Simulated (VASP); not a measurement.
Input of a VASP 6.6.1 run:

INCAR

```
PREC = Accurate
ENCUT = 520
EDIFF = 1E-6
ISMEAR = 0
SIGMA = 0.05
LREAL = F
LASPH = T
NELM = 100
ALGO = Normal
ISIF = 2
LWAVE = F
LCHARG = F
GGA = PE
NBANDS = 14
```

KPOINTS

```
regular mesh
0
Gamma
  14 14 14
```

File POSCAR:

```
CoO
1.0
    0.0000000000      2.1245315473      2.1245315473
    2.1245315473      0.0000000000      2.1245315473
    2.1245315473      2.1245315473      0.0000000000
Co O
1 1
Direct
    0.0000000000      0.0000000000      0.0000000000
    0.5000000000      0.5000000000      0.5000000000
```

Potentials or basis: VASP PAW PBE potentials, release 64 (Co, O).

Launch:

```bash
$ cat potpaw_PBE.64/Co/POTCAR potpaw_PBE.64/O/POTCAR > POTCAR
$ mpirun -np 1 vasp_std > vasp.out
```

Task: Estimate the pressure.

Result: -18.9 GPa.

Caveat: an odd number of electrons without spin polarisation forces a metal; a magnetic or distorted state may lie lower; the run has no spin polarisation; semilocal functionals often make such compounds metallic where correlation or magnetic order opens a gap, which also shifts bond lengths. Spin polarisation is off, so any magnetic state and its effect on volume and gap are missing.

Cost: the PBE single point behind this (2 atoms in its input) took 12 s (wall time) on one MPI rank of Intel Xeon 6975P-C (Granite Rapids). The host was shared with other jobs, which can slow a run.
